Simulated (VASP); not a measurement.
# Fe (P6_3/mmc) in VASP: further runs, part 2 of 3

VASP 6.6.1.

**4. Single point, BLYP (10.68 Å³/atom)**

This run uses another cell than the first one, of 10.68 Å³/atom.

The input, INCAR:

```
  PREC = Accurate
  ENCUT = 520
  EDIFF = 1E-7
  ISMEAR = -1
  SIGMA = 0.1
  LREAL = False
  LASPH = True
  NELM = 100
  ALGO = Normal
  ISIF = 2
  LWAVE = False
  LCHARG = False
  GGA = B5
  ALDAX = 1.0
  AGGAX = 1.0
  AGGAC = 1.0
  ALDAC = 0.0
  NBANDS = 24
```

The input, KPOINTS:

```
regular mesh
0
Gamma
  16 16 5
```

The input, POSCAR:

```
Fe
1.0
    2.4845588063      0.0000000000      0.0000000000
   -1.2422794032      2.1516910434      0.0000000000
    0.0000000000      0.0000000000      7.9878117839
Fe
4
Direct
    0.0000000000      0.0000000000      0.0000000000
    0.0000000000      0.0000000000      0.5000000000
    0.3333333333      0.6666666667      0.2500000000
    0.6666666667      0.3333333333      0.7500000000
```

Potentials or basis: VASP PAW PBE potentials, release 64 (Fe).

Command:

```
$ cat potpaw_PBE.64/Fe/POTCAR > POTCAR
$ mpirun -np 1 vasp_std > vasp.out
```

OUTCAR:

```text
PREC = Accurate
   ENCUT = 520
   EDIFF = 1E-7
   ISMEAR = -1
   LREAL = False
   LASPH = True
   NELM = 100
   ISIF = 2
   GGA = B5

 ion  position               nearest neighbor table
   1  0.000  0.000  0.000-   3 2.46   4 2.46   3 2.46   4 2.46   4 2.46   3 2.46
   2  0.000  0.000  0.500-   3 2.46   4 2.46   3 2.46   4 2.46   4 2.46   3 2.46
   3  0.333  0.667  0.250-   1 2.46   2 2.46   1 2.46   2 2.46   1 2.46   2 2.46
   4  0.667  0.333  0.750-   1 2.46   2 2.46   1 2.46   2 2.46   1 2.46   2 2.46

  LATTYP: Found a hexagonal cell.
[... 849 lines left out ...]
  --------------------------------------------------------------------------------------
  -------------------------------------------------------------------------------------
  Total        0.0326298      0.0326298      0.0060793     -0.0000000      0.0000000     -0.0000000
  in kB        1.2242426      1.2242426      0.2280915     -0.0000000      0.0000000     -0.0000000
  external PRESSURE =       0.8921922 kB  Pullay stress =       0.0000000 kB

 VOLUME and BASIS-vectors are now :
 -----------------------------------------------------------------------------
  energy-cutoff  :      520.00
  volume of cell :       42.70
      direct lattice vectors                 reciprocal lattice vectors
     2.484558806  0.000000000  0.000000000     0.402485945  0.232375369  0.000000000
    -1.242279403  2.151691043  0.000000000     0.000000000  0.464750738  0.000000000
     0.000000000  0.000000000  7.987811784     0.000000000  0.000000000  0.125190731

 POSITION                                       TOTAL-FORCE (eV/Angst)
 -----------------------------------------------------------------------------------
      0.00000      0.00000      0.00000         0.000000      0.000000      0.000000
      0.00000      0.00000      3.99391         0.000000      0.000000      0.000000
     -0.00000      1.43446      1.99695         0.000000      0.000000     -0.000000
      1.24228      0.71723      5.99086        -0.000000     -0.000000     -0.000000
 -----------------------------------------------------------------------------------
    total drift:                                0.000000     -0.000000      0.000000

  FREE ENERGIE OF THE ION-ELECTRON SYSTEM (eV)
  ---------------------------------------------------
  free  energy   TOTEN  =       -28.1316576312 eV

  energy  without entropy=      -27.8903398625  energy(sigma->0) =      -28.01099875
```

OSZICAR:

```text
N       E                     dE             d eps       ncg     rms          rms(c)
DAV:   1     0.229402201689E+03    0.22940E+03   -0.13997E+04  4392   0.177E+03
DAV:   2    -0.202550725929E+02   -0.24966E+03   -0.23358E+03  4368   0.346E+02
DAV:   3    -0.332812532179E+02   -0.13026E+02   -0.11474E+02  4880   0.111E+02
DAV:   4    -0.336074499090E+02   -0.32620E+00   -0.31736E+00  4472   0.182E+01
DAV:   5    -0.336106803390E+02   -0.32304E-02   -0.32294E-02  4768   0.153E+00    0.218E+01
DAV:   6    -0.286670714162E+02    0.49436E+01   -0.39891E+01  4344   0.909E+01    0.454E+00
DAV:   7    -0.282228129218E+02    0.44426E+00   -0.32138E+00  4552   0.271E+01    0.294E+00
DAV:   8    -0.285346439594E+02   -0.31183E+00   -0.14385E+00  5472   0.223E+01    0.906E+00
DAV:   9    -0.281497085963E+02    0.38494E+00   -0.65601E-01  5480   0.163E+01    0.694E-01
DAV:  10    -0.281344831519E+02    0.15225E-01   -0.25049E-02  4728   0.152E+00    0.268E-01
DAV:  11    -0.281316334448E+02    0.28497E-02   -0.16075E-03  4744   0.583E-01    0.553E-02
DAV:  12    -0.281316717212E+02   -0.38276E-04   -0.20133E-04  4416   0.228E-01    0.300E-02
DAV:  13    -0.281316603331E+02    0.11388E-04   -0.15259E-05  4616   0.667E-02    0.740E-03
DAV:  14    -0.281316564453E+02    0.38878E-05   -0.10752E-06  5112   0.149E-02    0.494E-03
DAV:  15    -0.281316577165E+02   -0.12712E-05   -0.31526E-07  2328   0.104E-02    0.776E-04
DAV:  16    -0.281316575339E+02    0.18264E-06   -0.65418E-08  2200   0.338E-03    0.282E-04
DAV:  17    -0.281316576341E+02   -0.10018E-06   -0.16428E-08  2232   0.187E-03    0.695E-05
DAV:  18    -0.281316576312E+02    0.28913E-08   -0.23504E-09  2224   0.431E-04
   1 F= -.28131658E+02 E0= -.28010999E+02  d E =-.241318E+00
```

stdout:

```text
POSCAR found type information on POSCAR Fe
 POSCAR found :  1 types and       4 ions
 scaLAPACK will be used
 -----------------------------------------------------------------------------
|                                                                             |
|                                                                             |
|     You enforced a specific xc type in the INCAR file but a different       |
|     I HOPE YOU KNOW WHAT YOU ARE DOING!                                     |
|                                                                             |
 -----------------------------------------------------------------------------

 LDA part: xc-table for (Slater(with rela. corr.)+VWN5), standard interpolation
 POSCAR, INCAR and KPOINTS ok, starting setup
 FFT: planning ... GRIDC
 FFT: planning ... GRID_SOFT
 FFT: planning ... GRID
 WAVECAR not read
 entering main loop
```

It took 2.2 min on 1 thread of Intel Xeon 8259CL, shared host; peak memory 0.2 GiB.

Results:

* Free energy: -28.1317 eV
* Pressure: 0.1 GPa
* Band gap on the k mesh: zero (bands 16 and 17 overlap by 1.69 eV)

Stress tensor (GPa, compression positive):
```
0.12 0.00 0.00
0.00 0.12 0.00
0.00 0.00 0.02
```

Caveat: the PAW data sets were made with another functional, which shifts forces and pressure a little; the run has no spin polarisation. Spin polarisation is off, so any magnetic state and its effect on volume and gap are missing.

**5. Single point, BLYP (11.10 Å³/atom)**

This run uses another cell than the first one, of 11.10 Å³/atom.

The input, INCAR:

```
SYSTEM = Fe
PREC = Accurate ; ENCUT = 520
EDIFF = 1E-6 ; ISMEAR = -1
SIGMA = 0.1 ; LREAL = .FALSE.
LASPH = .TRUE. ; NELM = 80
ALGO = Normal ; ISIF = 2
LWAVE = .FALSE. ; LCHARG = .FALSE.
GGA = B5 ; ALDAX = 1.0
AGGAX = 1.0 ; AGGAC = 1.0
ALDAC = 0.0 ; NBANDS = 24
```

The input, KPOINTS:

```
Automatic mesh
0
G
  16 16 5
  0 0 0
```

The input, POSCAR:

```
Fe
1.0
    2.5172541189      0.0000000000      0.0000000000
   -1.2586270595      2.1800060148      0.0000000000
    0.0000000000      0.0000000000      8.0929266248
Fe
4
Direct
    0.0000000000      0.0000000000      0.0000000000
    0.0000000000      0.0000000000      0.5000000000
    0.3333333333      0.6666666667      0.2500000000
    0.6666666667      0.3333333333      0.7500000000
```

Potentials or basis: VASP PAW PBE potentials, release 64 (Fe).

Command:

```
$ cat potpaw_PBE.64/Fe/POTCAR > POTCAR
$ mpirun -np 1 vasp_std > vasp.out
```

OUTCAR:

```text
SYSTEM = Fe
   PREC = Accurate
   ENCUT = 520
   EDIFF = 1E-6
   ISMEAR = -1
   LREAL = .FALSE.
   LASPH = .TRUE.
   NELM = 80
   ISIF = 2
   GGA = B5

 ion  position               nearest neighbor table
   1  0.000  0.000  0.000-   3 2.49   4 2.49   4 2.49   3 2.49   4 2.49   3 2.49
   2  0.000  0.000  0.500-   3 2.49   4 2.49   4 2.49   3 2.49   4 2.49   3 2.49
   3  0.333  0.667  0.250-   1 2.49   2 2.49   1 2.49   2 2.49   1 2.49   2 2.49
   4  0.667  0.333  0.750-   1 2.49   2 2.49   1 2.49   2 2.49   1 2.49   2 2.49

  LATTYP: Found a hexagonal cell.
 ALAT       =     2.5172541189
 C/A-ratio  =     3.2149819774

  Lattice vectors:

 A1 = (   2.5172541189,   0.0000000000,   0.0000000000)
 A2 = (  -1.2586270595,   2.1800060148,   0.0000000000)
 A3 = (   0.0000000000,   0.0000000000,   8.0929266248)

Analysis of symmetry for initial positions (statically):
=====================================================================
 Subroutine PRICEL returns:
 Original cell was already a primitive cell.

 Routine SETGRP: Setting up the symmetry group for a
 hexagonal supercell.

 Subroutine GETGRP returns: Found 24 space group operations
 (whereof 12 operations were pure point group operations)
 out of a pool of 24 trial point group operations.

The static configuration has the point symmetry D_3d.
 The point group associated with its full space group is D_6h.

Analysis of symmetry for dynamics (positions and initial velocities):
=====================================================================
 Subroutine PRICEL returns:
 Original cell was already a primitive cell.

 Routine SETGRP: Setting up the symmetry group for a
 hexagonal supercell.

 Subroutine GETGRP returns: Found 24 space group operations
 (whereof 12 operations were pure point group operations)
 out of a pool of 24 trial point group operations.

The dynamic configuration has the point symmetry D_3d.
 The point group associated with its full space group is D_6h.

 Subroutine INISYM returns: Found 24 space group operations
[... 121 lines left out ...]
     AMIX_MAG =   1.60;   BMIX_MAG =  1.00
  volume/ion in A,a.u.               =      11.10        74.93
  Fermi-wavevector in a.u.,A,eV,Ry     =   1.467669  2.773492 29.307650  2.154051
  Thomas-Fermi vector in A             =   2.583259
   LORBIT       =      0    0 simple, 1 ext, 2 COOP (PROOUT), +10 PAW based schemes
   GGA     = B5    functional components
   LHFCALC =     F    Hartree Fock is set to
   AEXX    =    0.0000 exact exchange contribution
   IVDW    =     0    specifies the selected vdW correction
   LEPSILON=     F    determine dielectric tensor
   LRPA    =     F    only Hartree local field effects (RPA)
 non-spin polarized calculation
  energy-cutoff  :      520.00
  volume of cell :       44.41
 maximum number of plane-waves:      1215
 NGX is ok and might be reduce to    20
   NGX =  9   NGY =  9   NGZ = 31

 number of electron      31.9999997 magnetization

 Free energy of the ion-electron system (eV)
  ---------------------------------------------------
  ext. energy  EPLUGINS =         0.00000000
  ---------------------------------------------------
  free energy    TOTEN  =       -28.08325893 eV

  energy without entropy =      -27.82835343  energy(sigma->0) =      -27.95580618

 E-fermi :   6.4465     XC(G=0): -12.6694

 val. band max:        6.4442752008   @ k =   0.2500   0.2500   0.0000
 cond. band min:       6.4479668024   @ k =   0.0625  -0.0000   0.0000
 fundamental gap:      0.0036916016
 Fermi energy:         6.4465473769

 k-point     1 :       0.0000    0.0000    0.0000
  band No.  band energies     occupation
      1      -1.7774      2.00000
      2       0.4759      2.00000
      3       0.4812      2.00000
      4       2.0679      2.00000
      5       4.5812      2.00000
      6       4.5870      2.00000
[... 637 lines left out ...]
     23       9.0233      0.00000
     24      15.0208      0.00000

 [... further k-points ...]

------------------------ aborting loop because EDIFF is reached ----------------------------------------

  FORCE on cell =-STRESS in cart. coord.  units (eV):
  Direction    XX          YY          ZZ          XY          YZ          ZX
  --------------------------------------------------------------------------------------
  -------------------------------------------------------------------------------------
  Total       -2.4336068     -2.4336068     -2.5183241      0.0000000      0.0000000     -0.0000000
  in kB      -87.7951721    -87.7951721    -90.8514470      0.0000000      0.0000000     -0.0000000
  external PRESSURE =     -88.8139304 kB  Pullay stress =       0.0000000 kB

 VOLUME and BASIS-vectors are now :
 -----------------------------------------------------------------------------
  energy-cutoff  :      520.00
  volume of cell :       44.41
      direct lattice vectors                 reciprocal lattice vectors
     2.517254119  0.000000000  0.000000000     0.397258263  0.229357165  0.000000000
    -1.258627059  2.180006015  0.000000000     0.000000000  0.458714331  0.000000000
     0.000000000  0.000000000  8.092926625     0.000000000  0.000000000  0.123564694

 POSITION                                       TOTAL-FORCE (eV/Angst)
 -----------------------------------------------------------------------------------
      0.00000      0.00000      0.00000        -0.000000      0.000000      0.000000
      0.00000      0.00000      4.04646        -0.000000      0.000000      0.000000
     -0.00000      1.45334      2.02323        -0.000000      0.000000     -0.000000
      1.25863      0.72667      6.06969         0.000000     -0.000000     -0.000000
 -----------------------------------------------------------------------------------
    total drift:                                0.000000     -0.000000      0.000000

  FREE ENERGIE OF THE ION-ELECTRON SYSTEM (eV)
  ---------------------------------------------------
  free  energy   TOTEN  =       -28.0832589291 eV

  energy  without entropy=      -27.8283534266  energy(sigma->0) =      -27.95580618
```

stdout:

```text
POSCAR found type information on POSCAR Fe
 POSCAR found :  1 types and       4 ions
 scaLAPACK will be used
 -----------------------------------------------------------------------------
|                                                                             |
|                                                                             |
|     You enforced a specific xc type in the INCAR file but a different       |
|     I HOPE YOU KNOW WHAT YOU ARE DOING!                                     |
|                                                                             |
 -----------------------------------------------------------------------------

 LDA part: xc-table for (Slater(with rela. corr.)+VWN5), standard interpolation
 POSCAR, INCAR and KPOINTS ok, starting setup
 FFT: planning ... GRIDC
 FFT: planning ... GRID_SOFT
 FFT: planning ... GRID
 WAVECAR not read
 entering main loop
```

It took 2.3 min on 1 thread of Intel Xeon 8259CL, shared host; peak memory 0.21 GiB.

What came out:

```yaml
Free_energy: -28.0833 eV
Pressure: -8.9 GPa
Band_gap_on_the_k_mesh: zero (bands 16 and 17 overlap by 1.59 eV)
```

Stress tensor (GPa, compression positive):
```
-8.78  0.00  0.00
 0.00 -8.78  0.00
 0.00  0.00 -9.09
```

Caveat: the cell stands under tension; the PAW data sets were made with another functional, which shifts forces and pressure a little; the run has no spin polarisation.

(Part 2 of 3 ends here.)
